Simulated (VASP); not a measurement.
# B4As3N: relaxation of cell and atoms with r2SCAN

Crystal: B4As3N.

```xyz
8
Lattice="4.5335 0.0000 0.0000 0.0000 4.5335 0.0000 0.0000 0.0000 4.5335" Properties=species:S:1:pos:R:3 pbc="T T T"
N     0.0000    0.0000    0.0000
B     3.5344    3.5344    3.5344
B     0.9991    0.9991    3.5344
B     0.9991    3.5344    0.9991
B     3.5344    0.9991    0.9991
As    2.2667    2.2667    0.0000
As    2.2667    0.0000    2.2667
As    0.0000    2.2667    2.2667
```

```json
{
 "Program": "VASP 6.6.1",
 "Task": "relaxation of cell and atoms",
 "Functional": "r2SCAN",
 "Potentials or basis": "VASP PAW PBE potentials, release 64 (N, B, As)",
 "Cutoff": "600 eV",
 "k mesh": "6 × 6 × 6",
 "Occupations": "fermi-dirac, width 0.02 eV",
 "Spin": "no spin polarisation",
 "Dipole correction": "no",
 "Further INCAR settings": "ALGO = Normal; EDIFF = 1e-06; IBRION = 2; EDIFFG = -0.005; NSW = 80; ISIF = 3"
}
```

```json
{"Relaxed volume": "11.54 Å³/atom", "Relaxed cell": "a = 4.519 Å, b = 4.519 Å, c = 4.519 Å, α = 90.00°, β = 90.00°, γ = 90.00°", "Space group after relaxing (to 0.1 Å)": "P-43m (No. 215)", "Energy gained by relaxing": "1.0 meV/atom", "Ionic steps": "5", "Pressure after relaxing": "0.0 GPa", "Band gap on the k mesh": "0.30 eV (least direct gap 0.81 eV)"}
```

Step by step:
| step | energy change (eV) | largest force (eV/Å) | pressure (GPa) | volume (Å³) |
| --- | --- | --- | --- | --- |
| 1 | 0.0000 | 0.1906 | -1.79 | 93.17 |
| 2 | -0.0037 | 0.0433 | 1.68 | 91.43 |
| 3 | -0.0078 | 0.0564 | 0.20 | 92.15 |
| 4 | -0.0083 | 0.0077 | 0.04 | 92.27 |
| 5 | -0.0083 | 0.0006 | 0.02 | 92.29 |

Final structure:
```xyz
8
Lattice="4.5191 0.0000 0.0000 0.0000 4.5191 0.0000 0.0000 0.0000 4.5191" Properties=species:S:1:pos:R:3 pbc="T T T"
N     0.0000    0.0000    0.0000
B     3.5182    3.5182    3.5182
B     1.0009    1.0009    3.5182
B     1.0009    3.5182    1.0009
B     3.5182    1.0009    1.0009
As    2.2596    2.2596    0.0000
As    2.2596    0.0000    2.2596
As    0.0000    2.2596    2.2596
```

Levels at points of the mesh, in eV from the valence-band top:
```tsv
k point	band 14	band 15	band 16	band 17	band 18	band 19
(0.00, 0.00, 0.00)	0.00	0.00	0.00	0.81	1.58	1.58
(0.50, 0.00, 0.00)	-3.89	-2.20	-2.20	1.80	2.09	4.42
(0.50, 0.50, 0.00)	-3.45	-1.91	-0.95	2.25	3.67	4.79
(0.50, 0.50, 0.50)	-1.58	-0.84	-0.84	0.30	4.44	4.44
```

Wall time 7.5 min on 1 thread of Intel(R) Xeon(R) Platinum 8375C CPU @ 2.90GHz (Ice Lake), on a shared host, peak memory 0.25 GiB.

Caveat: semilocal functionals underestimate gaps, and a narrow one can read as zero; the PAW data sets were made with another functional, which shifts forces and pressure a little. A k mesh can miss the band edges.
